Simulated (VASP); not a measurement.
# La (P-1) in VASP: electric field gradients with LDA

Aim: the electric field gradients of La with LDA.

All numbers are computed with VASP 6.6.1; they aren't measurements. Logs are shortened: lines on timing, memory, paths and dates and some standing lists are left out, and cuts for length are marked.

## (1) The cell of the first run

The typed cell holds 2 atoms: a = 3.750 Å, b = 3.783 Å, c = 6.071 Å, α = 90.41°, β = 91.14°, γ = 120.85°.

## (2) Electric field gradients, LDA (equal xy, yz and zx shear strains of -2 %)

INCAR

```
ALGO = Normal
EDIFF = 1E-8
ENCUT = 520
ISIF = 2
ISMEAR = -1
LASPH = T
LCHARG = F
LEFG = T
LREAL = F
LWAVE = F
NBANDS = 18
NELM = 80
PREC = Accurate
SIGMA = 0.05
```

KPOINTS

```
k-points
0
Gamma
  11 11 6
```

POSCAR

```
La
1.0
    3.7500020507     -0.0375000205     -0.0375000205
   -1.9074769957      3.2663470504     -0.0137259602
   -0.0607000000     -0.0607000000      6.0700000000
La
2
Direct
    0.3333333333      0.6666666667      0.2500000000
    0.6666666667      0.3333333333      0.7500000000
```

Potentials or basis: VASP PAW LDA potentials, release 64 (La).

Launch:

```console
> cat potpaw_LDA.64/La/POTCAR > POTCAR
> mpirun -np 1 vasp_std > vasp.out
```

OUTCAR:

```text
EDIFF = 1E-8
   ENCUT = 520
   ISIF = 2
   ISMEAR = -1
   LASPH = T
   LREAL = F
   NELM = 80
   PREC = Accurate

 ion  position               nearest neighbor table
   1  0.333  0.667  0.250-   2 3.67
   2  0.667  0.333  0.750-   1 3.67

  LATTYP: Found a triclinic cell.
 ALAT       =     3.7179262798
 B/A-ratio  =     1.0087281861
 C/A-ratio  =     1.6327937976
 COS(alpha) =     0.0198960208
 COS(beta)  =     0.0274156886
 COS(gamma) =     0.4869832430

  Lattice vectors:

 A1 = (   1.8425250550,   3.2288470299,  -0.0512259807)
 A2 = (   3.7500020507,  -0.0375000205,  -0.0375000205)
 A3 = (   0.0607000000,   0.0607000000,  -6.0700000000)

Analysis of symmetry for initial positions (statically):
=====================================================================
 Subroutine PRICEL returns:
 Original cell was already a primitive cell.

 Routine SETGRP: Setting up the symmetry group for a
 triclinic supercell.

 Subroutine GETGRP returns: Found  2 space group operations
 (whereof  2 operations were pure point group operations)
 out of a pool of  2 trial point group operations.

The static configuration has the point symmetry S_2 .

Analysis of symmetry for dynamics (positions and initial velocities):
=====================================================================
 Subroutine PRICEL returns:
 Original cell was already a primitive cell.

 Routine SETGRP: Setting up the symmetry group for a
 triclinic supercell.

 Subroutine GETGRP returns: Found  2 space group operations
 (whereof  2 operations were pure point group operations)
 out of a pool of  2 trial point group operations.

The dynamic configuration has the point symmetry S_2 .

 Subroutine INISYM returns: Found  2 space group operations
 (whereof  2 operations are pure point group operations),
 and found     1 'primitive' translations

----------------------------------------------------------------------------------------

                                     Primitive cell

  volume of cell :      73.9011

  direct lattice vectors                    reciprocal lattice vectors
     3.750002051 -0.037500021 -0.037500021     0.268275869  0.156685242  0.004249611
    -1.907476996  3.266347050 -0.013725960     0.003110931  0.307982194  0.003110931
[... 114 lines left out ...]
   LEPSILON=     F    determine dielectric tensor
   LRPA    =     F    only Hartree local field effects (RPA)
 non-spin polarized calculation
  energy-cutoff  :      520.00
  volume of cell :       73.90
 maximum number of plane-waves:      2007
   NGX = 13   NGY = 15   NGZ = 23

 number of electron      21.9999998 magnetization

 Free energy of the ion-electron system (eV)
  ---------------------------------------------------
  ext. energy  EPLUGINS =         0.00000000
  ---------------------------------------------------
  free energy    TOTEN  =       -11.00484651 eV

  energy without entropy =      -10.97046641  energy(sigma->0) =      -10.98765646

 E-fermi :   7.6956     XC(G=0):  -9.7845

 val. band max:        7.6951112647   @ k =  -0.1818   0.0909   0.5000
 cond. band min:       7.6967471128   @ k =   0.3636  -0.1818   0.3333
 fundamental gap:      0.0016358480
 Fermi energy:         7.6955905847

 k-point     1 :       0.0000    0.0000    0.0000
  band No.  band energies     occupation
      1     -25.0413      2.00000
      2     -24.8308      2.00000
      3      -9.4491      2.00000
      4      -8.2277      2.00000
      5      -8.1981      2.00000
      6      -8.0371      2.00000
[... 481 lines left out ...]
      5      -8.8992      2.00000
      6      -8.6034      2.00000
[... 10 lines left out ...]
     17       9.4186      0.00000
     18       9.4492      0.00000

 [... further k-points ...]
[... 5 lines left out ...]
  --------------------------------------------------------------------------------------
  -------------------------------------------------------------------------------------
  Total       -1.4049359     -1.4039720     -1.4597846      0.1320026      0.0889330      0.0887383
  in kB      -30.4590215    -30.4381235    -31.6481398      2.8618176      1.9280683      1.9238473
  external PRESSURE =     -30.8484283 kB  Pullay stress =       0.0000000 kB

 VOLUME and BASIS-vectors are now :
 -----------------------------------------------------------------------------
  energy-cutoff  :      520.00
  volume of cell :       73.90
      direct lattice vectors                 reciprocal lattice vectors
     3.750002051 -0.037500021 -0.037500021     0.268275869  0.156685242  0.004249611
    -1.907476996  3.266347050 -0.013725960     0.003110931  0.307982194  0.003110931
    -0.060700000 -0.060700000  6.070000000     0.001664424  0.001664424  0.164777934

 POSITION                                       TOTAL-FORCE (eV/Angst)
 -----------------------------------------------------------------------------------
     -0.03683      2.14989      1.49585         0.005992     -0.000384      0.000750
      1.81865      1.01826      4.52292        -0.005992      0.000384     -0.000750
 -----------------------------------------------------------------------------------
    total drift:                                0.000000     -0.000000     -0.000000

  FREE ENERGIE OF THE ION-ELECTRON SYSTEM (eV)
  ---------------------------------------------------
  free  energy   TOTEN  =       -11.0048465061 eV

  energy  without entropy=      -10.9704664147  energy(sigma->0) =      -10.98765646

 Electric field gradients (V/A^2)
---------------------------------------------------------------------
 ion       V_xx      V_yy      V_zz      V_xy      V_xz      V_yz
---------------------------------------------------------------------
   1      -5.579    -5.061    10.639    11.224     6.407     6.408
   2      -5.579    -5.061    10.639    11.224     6.407     6.408
---------------------------------------------------------------------

 Electric field gradients after diagonalization (V/A^2)
 (convention: |V_zz| > |V_xx| > |V_yy|)
----------------------------------------------------------------------
 ion       V_xx      V_yy      V_zz     asymmetry (V_yy - V_xx)/ V_zz
----------------------------------------------------------------------
   1     -16.547    -1.091    17.637       0.876
   2     -16.547    -1.091    17.637       0.876
----------------------------------------------------------------------

           NMR quadrupolar parameters

 Cq : quadrupolar parameter    Cq=e*Q*V_zz/h
 eta: asymmetry parameters     (V_yy - V_xx)/ V_zz
 Q  : nuclear electric quadrupole moment in mb (millibarn)
----------------------------------------------------------------------
 ion       Cq(MHz)       eta       Q (mb)
----------------------------------------------------------------------
   1       0.043       0.876       1.000
   2       0.043       0.876       1.000
----------------------------------------------------------------------
```

stdout:

```text
POSCAR found type information on POSCAR La
 POSCAR found :  1 types and       2 ions
 scaLAPACK will be used
 LDA part: xc-table for (Slater(with rela. corr.)+CA(PZ))
 , standard interpolation
 POSCAR, INCAR and KPOINTS ok, starting setup
 FFT: planning ... GRIDC
 FFT: planning ... GRID_SOFT
 FFT: planning ... GRID
 WAVECAR not read
 entering main loop
ion   1
     0.0000602    -0.0588601     0.0074562    -0.0578453     0.0078097     0.0015330
     0.0000829    -0.0588601     0.0074562    -0.0578453     0.0078097     0.0015330
     0.0001141    -0.0588601     0.0074562    -0.0578453     0.0078097     0.0015330
     0.0001572    -0.0588601     0.0074562    -0.0578453     0.0078097     0.0015330

     0.0000602   -10.2171023    -5.8299329    -8.3778791    -5.8289751     0.2355329
     0.0000829   -10.2151581    -5.8289026    -8.3757326    -5.8279441     0.2354951
     0.0001141   -10.2120926    -5.8272832    -8.3723164    -5.8263237     0.2354357
     0.0001572   -10.2072790    -5.8247485    -8.3669012    -5.8237874     0.2353426

ion   2
     0.0000602    -0.0588601     0.0074562    -0.0578453     0.0078097     0.0015330
     0.0000829    -0.0588601     0.0074562    -0.0578453     0.0078097     0.0015330
     0.0001141    -0.0588601     0.0074562    -0.0578453     0.0078097     0.0015330
     0.0001572    -0.0588601     0.0074562    -0.0578453     0.0078097     0.0015330

     0.0000602   -10.2171023    -5.8299329    -8.3778791    -5.8289751     0.2355329
     0.0000829   -10.2151581    -5.8289026    -8.3757326    -5.8279441     0.2354951
     0.0001141   -10.2120926    -5.8272832    -8.3723164    -5.8263237     0.2354357
     0.0001572   -10.2072790    -5.8247485    -8.3669012    -5.8237874     0.2353426
```

Run time: 12 min. Hardware: 1 thread of AMD EPYC 7R43 (Zen 3), shared host; peak memory 0.52 GiB.

Results:

- Free energy: -11.0048 eV
- Pressure: -3.1 GPa
- Largest force: 0.006 eV/Å
- Band gap on the k mesh: zero (bands 11 and 12 overlap by 1.37 eV)
- Largest electric field gradient by atom: La +17.6 V/Å²

Forces in eV/Å, atoms in the order of the input:
```
La   0.006  0.000  0.001
La  -0.006  0.000 -0.001
```

Levels at points of the mesh, in eV from the Fermi level:
| k point | band 7 | band 8 | band 9 | band 10 | band 11 | band 12 | band 13 | band 14 | band 15 | band 16 |
| --- | --- | --- | --- | --- | --- | --- | --- | --- | --- | --- |
| (0.00, 0.00, 0.00) | -15.71 | -15.68 | -3.19 | -1.76 | 1.00 | 1.17 | 1.35 | 1.45 | 1.46 | 1.50 |
| (0.00, 0.00, 0.50) | -15.80 | -15.79 | -1.87 | -1.87 | 0.58 | 0.58 | 1.22 | 1.24 | 1.37 | 1.38 |

Electric field gradients, principal values (V/Å²):
```csv
atom,least,middle,greatest (by size)
1 La,-1.091,-16.547,17.637
2 La,-1.091,-16.547,17.637
```

Caveat: the cell differs from its parent crystal (equal xy, yz and zx shear strains of -2 %); the cell stands under tension; without QUAD_EFG the Cq values of the log hold for a quadrupole moment of 1 mb, not for the nuclei; spin-orbit coupling is left out, which moves the levels of the heavy elements.
